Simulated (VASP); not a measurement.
# C in VASP: relaxation of the atoms with LDA

Aim: the relaxation of the atoms of C with LDA.

Program: VASP 6.6.1. These are calculated values, not measurements. Logs are shortened: lines on timing, memory, paths and dates and some standing lists are left out, and cuts for length are marked.

**1. The cell of the first run**

The cell holds a wire or tube with vacuum around it, 10 atoms: a = 4.234 Å, b = 8.869 Å, c = 18.839 Å, α = 90.00°, β = 90.00°, γ = 103.81°.

**2. Relaxation of the atoms, LDA**

INCAR reads:

```
SYSTEM = C
PREC     = Accurate       ! precision mode
ENCUT    = 520            ! plane-wave cutoff, eV
EDIFF    = 1E-6           ! SCF threshold, eV
ISMEAR   = 0              ! smearing method
SIGMA    = 0.1            ! smearing width, eV
LREAL    = .False.        ! projectors in reciprocal space
LASPH    = .True.         ! aspherical terms in the spheres
NELM     = 80             ! most SCF steps
ALGO     = Normal         ! electronic algorithm
ISIF     = 2              ! what is computed and relaxed
LWAVE    = .False.        ! write WAVECAR
LCHARG   = .False.        ! write CHGCAR
LDIPOL   = .True.       
IDIPOL   = 3            
DIPOL    = 0.5 0.5 0.500
IBRION   = 2              ! ionic algorithm
NSW      = 70             ! ionic steps
EDIFFG   = -0.03          ! ionic threshold
ISYM     = 0            
KPAR     = 2
```

KPOINTS reads:

```
regular mesh
0
Gamma
  7 4 1
  0 0 0
```

POSCAR reads:

```
C
1.0
    4.2339181129      0.0000000000      0.0000000000
   -2.1169590565      8.6125407578      0.0000000000
    0.0000000000      0.0000000000     18.8394279234
C
10
Selective dynamics
Direct
    0.1565970929      0.9798608525      0.3715611763  F F F
    0.8232637596      0.9798608525      0.3715611763  F F F
    0.6465275192      0.9597217051      0.4357805881  F F F
    0.3131941859      0.9597217051      0.4357805881  F F F
    0.1364579455      0.9395825576      0.5000000000  T T T
    0.8031246121      0.9395825576      0.5000000000  T T T
    0.6263883717      0.9194434101      0.5642194119  T T T
    0.2930550384      0.9194434101      0.5642194119  T T T
    0.1163187980      0.8993042627      0.6284388237  T T T
    0.7829854647      0.8993042627      0.6284388237  T T T
```

Potentials or basis: VASP PAW LDA potentials, release 64 (C).

Launch:

```console
cat potpaw_LDA.64/C/POTCAR > POTCAR
mpirun -np 2 vasp_std > vasp.out
```

OUTCAR:

```text
SYSTEM = C
   PREC = Accurate
   ENCUT = 520
   EDIFF = 1E-6
   ISMEAR = 0
   LREAL = .False.
   LASPH = .True.
   NELM = 80
   ISIF = 2
   IBRION = 2
   NSW = 70
   EDIFFG = -0.03
   ISYM = 0

 ion  position               nearest neighbor table
   1  0.157  0.980  0.372-   4 1.41   2 1.41
   2  0.823  0.980  0.372-   3 1.41   1 1.41
   3  0.647  0.960  0.436-   2 1.41   4 1.41   6 1.41
   4  0.313  0.960  0.436-   1 1.41   3 1.41   5 1.41
   5  0.136  0.940  0.500-   6 1.41   4 1.41   8 1.41
   6  0.803  0.940  0.500-   5 1.41   7 1.41   3 1.41
   7  0.626  0.919  0.564-  10 1.41   8 1.41   6 1.41
   8  0.293  0.919  0.564-   9 1.41   7 1.41   5 1.41
   9  0.116  0.899  0.628-   8 1.41  10 1.41
  10  0.783  0.899  0.628-   7 1.41   9 1.41

IMPORTANT INFORMATION: All symmetrisations will be switched off!
NOSYMM: (Re-)initialisation of all symmetry stuff for point group C_1.

----------------------------------------------------------------------------------------

                                     Primitive cell

  volume of cell :     686.9758

  direct lattice vectors                    reciprocal lattice vectors
     4.233918113  0.000000000  0.000000000     0.236187846  0.058054878  0.000000000
    -2.116959056  8.612540758  0.000000000     0.000000000  0.116109755  0.000000000
     0.000000000  0.000000000 18.839427923     0.000000000  0.000000000  0.053080168

  length of vectors
     4.233918113  8.868899253 18.839427923     0.243218148  0.116109755  0.053080168

  position of ions in fractional coordinates (direct lattice)
     0.156597093  0.979860853  0.371561176
     0.823263760  0.979860853  0.371561176
     0.646527519  0.959721705  0.435780588
     0.313194186  0.959721705  0.435780588
     0.136457945  0.939582558  0.500000000
     0.803124612  0.939582558  0.500000000
     0.626388372  0.919443410  0.564219412
     0.293055038  0.919443410  0.564219412
     0.116318798  0.899304263  0.628438824
     0.782985465  0.899304263  0.628438824

  ion indices of the primitive-cell ions
   primitive index   ion index
                 1           1
                 2           2
                 3           3
                 4           4
                 5           5
                 6           6
                 7           7
                 8           8
                 9           9
                10          10

----------------------------------------------------------------------------------------

 KPOINTS: regular mesh

Automatic generation of k-mesh.
 Grid dimensions read from file:
 generate k-points for:    7    4    1

 Generating k-lattice:

  Cartesian coordinates                     Fractional coordinates (reciprocal lattice)
     0.033741121  0.008293554  0.000000000     0.142857143 -0.000000000  0.000000000
     0.000000000  0.029027439  0.000000000     0.000000000  0.250000000  0.000000000
     0.000000000  0.000000000  0.053080168     0.000000000  0.000000000  1.000000000

  Length of vectors
     0.034745450  0.029027439  0.053080168

  Shift w.r.t. Gamma in fractional coordinates (k-lattice)
     0.000000000  0.000000000  0.000000000

 -----------------------------------------------------------------------------
|                                                                             |
|           W    W    AA    RRRRR   N    N  II  N    N   GGGG   !!!           |
|           W    W   A  A   R    R  NN   N  II  NN   N  G    G  !!!           |
|           W    W  A    A  R    R  N N  N  II  N N  N  G       !!!           |
|           W WW W  AAAAAA  RRRRR   N  N N  II  N  N N  G  GGG   !            |
|           WW  WW  A    A  R   R   N   NN  II  N   NN  G    G                |
|           W    W  A    A  R    R  N    N  II  N    N   GGGG   !!!           |
|                                                                             |
|     Your reciprocal lattice and k-lattice belong to different lattice       |
|     classes:                                                                |
[... 38 lines left out ...]
   ions per type =              10
   NGX,Y,Z   is equivalent  to a cutoff of  12.56, 13.12, 12.35 a.u.
   NGXF,Y,Z  is equivalent  to a cutoff of  25.13, 26.24, 24.71 a.u.
 SYSTEM =  C
   PREC   = accura    normal or accurate (medium, high low for compatibility)
   ISTART =      0    job   : 0-new  1-cont  2-samecut
   ICHARG =      2    charge: 1-file 2-atom 10-const
   ISPIN  =      1    spin polarized calculation?
   LNONCOLLINEAR =      F non collinear calculations
   LSORBIT =      F    spin-orbit coupling
   LASPH  =      T    aspherical Exc in radial PAW
   ENCUT  =  520.0 eV  38.22 Ry    6.18 a.u.   7.87 16.49 35.03*2*pi/ulx,y,z
   NELM   =     80;   NELMIN=  2; NELMDL= -5     # of ELM steps
   EDIFF  = 0.1E-05   stopping-criterion for ELM
   LREAL  =      F    real-space projection
   EDIFFG = -.3E-01   stopping-criterion for IOM
   NSW    =     70    number of steps for IOM
   IBRION =      2    ionic relax: 0-MD 1-quasi-New 2-CG
   NFREE  =      1    steps in history (QN), initial steepest desc. (CG)
   ISIF   =      2    stress and relaxation
   ISYM   =      0    0-nonsym 1-usesym 2-fastsym
   POTIM  = 0.5000    time-step for ionic-motion
   TEBEG  =    0.0;   TEEND  =   0.0 temperature during run
   PSTRESS=    0.0 pullay stress
   NELECT =      40.0000    total number of electrons
   NUPDOWN=      -1.0000    fix difference up-down
   EMIN   =  10.00;   EMAX   =-10.00  energy-range for DOS
   EFERMI =   0.00;   METHOD = LEGACY
   ISMEAR =     0;   SIGMA  =   0.10  broadening in eV -4-tet -1-fermi 0-gaus
   EFERMI_NEDOS =   21; number of points for ismear=-14 and -15
   IALGO  =     38    algorithm
   IMIX   =      4    mixing-type and parameters
     AMIX     =   0.40;   BMIX     =  1.00
     AMIX_MAG =   1.60;   BMIX_MAG =  1.00
  volume/ion in A,a.u.               =      68.70       463.59
  Fermi-wavevector in a.u.,A,eV,Ry     =   0.634523  1.199075  5.477978  0.402620
  Thomas-Fermi vector in A             =   1.698548
   LORBIT       =      0    0 simple, 1 ext, 2 COOP (PROOUT), +10 PAW based schemes
   GGA     = CA    functional components
   LHFCALC =     F    Hartree Fock is set to
   AEXX    =    0.0000 exact exchange contribution
   IVDW    =     0    specifies the selected vdW correction
   LEPSILON=     F    determine dielectric tensor
   LRPA    =     F    only Hartree local field effects (RPA)
 conjugate gradient relaxation of ions
 non-spin polarized calculation
 Gauss-broadening in eV      SIGMA  =   0.10
  energy-cutoff  :      520.00
  volume of cell :      686.98
 maximum number of plane-waves:     18555
   NGX = 15   NGY = 33   NGZ = 71

--------------------------------------- Ionic step        1  -------------------------------------------

 number of electron      40.0000004 magnetization

 Free energy of the ion-electron system (eV)
  ---------------------------------------------------
  ext. energy  EPLUGINS =         0.00000000
  ---------------------------------------------------
  free energy    TOTEN  =       -89.56808340 eV

  energy without entropy =      -89.54241404  energy(sigma->0) =      -89.55524872

------------------------ aborting loop because EDIFF is reached ----------------------------------------

  FORCE on cell =-STRESS in cart. coord.  units (eV):
  Direction    XX          YY          ZZ          XY          YZ          ZX
  --------------------------------------------------------------------------------------
  -------------------------------------------------------------------------------------
  Total      -14.5078830     -0.1668901     -5.5344809     -0.0000513      0.7800588      0.0000062
  in kB      -33.8355446     -0.3892242    -12.9076155     -0.0001196      1.8192672      0.0000145
  external PRESSURE =     -15.7107948 kB  Pullay stress =       0.0000000 kB
[... 25 lines left out ...]
  FREE ENERGIE OF THE ION-ELECTRON SYSTEM (eV)
  ---------------------------------------------------
  free  energy   TOTEN  =       -89.5680834017 eV

  energy  without entropy=      -89.5424140384  energy(sigma->0) =      -89.55524872

 dipolmoment           0.000000      0.000000      0.005184 electrons x Angstroem

--------------------------------------- Ionic step        2  -------------------------------------------

 number of electron      40.0000003 magnetization

------------------------ aborting loop because EDIFF is reached ----------------------------------------
[... 77 lines left out ...]
  FREE ENERGIE OF THE ION-ELECTRON SYSTEM (eV)
  ---------------------------------------------------
  free  energy   TOTEN  =       -89.7348338181 eV

  energy  without entropy=      -89.7100838891  energy(sigma->0) =      -89.72245885

 vacuum level on the upper side and lower side of the slab       (xc-potential included)        -0.207        -0.056

[... ionic steps 4 to 19 ...]

--------------------------------------- Ionic step       20  -------------------------------------------

 number of electron      40.0000002 magnetization

------------------------ aborting loop because EDIFF is reached ----------------------------------------
[... 83 lines left out ...]
--------------------------------------- Ionic step       22  -------------------------------------------

 number of electron      40.0000002 magnetization

 dipolmoment           0.000000      0.000000     -0.140534 electrons x Angstroem

 Free energy of the ion-electron system (eV)
  ---------------------------------------------------
  ext. energy  EPLUGINS =         0.00000000
  ---------------------------------------------------
  free energy    TOTEN  =       -90.50550817 eV

  energy without entropy =      -90.48938847  energy(sigma->0) =      -90.49744832

 E-fermi :  -4.6042     XC(G=0):  -2.1477

 val. band max:       -4.6041929226   @ k =   0.4286   0.5000   0.0000
 cond. band min:      -4.6041912529   @ k =   0.4286  -0.0000   0.0000
 fundamental gap:      0.0000016697
 Fermi energy:        -4.6041928397

 k-point     1 :       0.0000    0.0000    0.0000
  band No.  band energies     occupation
      1     -23.1057      2.00000
      2     -21.2671      2.00000
      3     -18.5517      2.00000
      4     -17.7649      2.00000
      5     -17.2404      2.00000
      6     -16.3306      2.00000
[... 424 lines left out ...]
     25       0.9756      0.00000
     26       1.5556      0.00000

------------------------ aborting loop because EDIFF is reached ----------------------------------------

 vacuum level on the upper side and lower side of the slab       (xc-potential included)        -0.348         0.331

  FORCE on cell =-STRESS in cart. coord.  units (eV):
  Direction    XX          YY          ZZ          XY          YZ          ZX
  --------------------------------------------------------------------------------------
  -------------------------------------------------------------------------------------
  Total       -1.3641649     -0.1176233     -2.8797257     -0.0002004      0.3988410      0.0011291
  in kB       -3.1815298     -0.2743231     -6.7161478     -0.0004674      0.9301841      0.0026332
  external PRESSURE =      -3.3906669 kB  Pullay stress =       0.0000000 kB
[... 25 lines left out ...]
  FREE ENERGIE OF THE ION-ELECTRON SYSTEM (eV)
  ---------------------------------------------------
  free  energy   TOTEN  =       -90.5055081746 eV

  energy  without entropy=      -90.4893884722  energy(sigma->0) =      -90.49744832

 reached required accuracy - stopping structural energy minimisation

 vacuum level on the upper side and lower side of the slab         0.996         1.694
```

It took 26 min on 2 MPI ranks of Intel Xeon 6975P-C (Granite Rapids), shared host; peak memory 0.64 GiB.

Results:

* Free energy: -90.5055 eV
* Band gap on the k mesh: zero (bands 20 and 21 overlap by 0.44 eV)

Final structure:
```cif
data_structure
_symmetry_space_group_name_H-M 'P 1'
_symmetry_Int_Tables_number 1
_cell_length_a 4.2339
_cell_length_b 8.8689
_cell_length_c 18.8394
_cell_angle_alpha 90.000
_cell_angle_beta 90.000
_cell_angle_gamma 103.810
_cell_volume 686.98
loop_
_atom_site_label
_atom_site_type_symbol
_atom_site_fract_x
_atom_site_fract_y
_atom_site_fract_z
_atom_site_occupancy
C1 C 0.15660 0.97986 0.37156 1
C2 C 0.82326 0.97986 0.37156 1
C3 C 0.64653 0.95972 0.43578 1
C4 C 0.31319 0.95972 0.43578 1
C5 C 0.13453 0.93956 0.50004 1
C6 C 0.80503 0.93956 0.50004 1
C7 C 0.62323 0.91933 0.56454 1
C8 C 0.29610 0.91933 0.56454 1
C9 C 0.09639 0.90086 0.62347 1
C10 C 0.80447 0.90086 0.62347 1
```
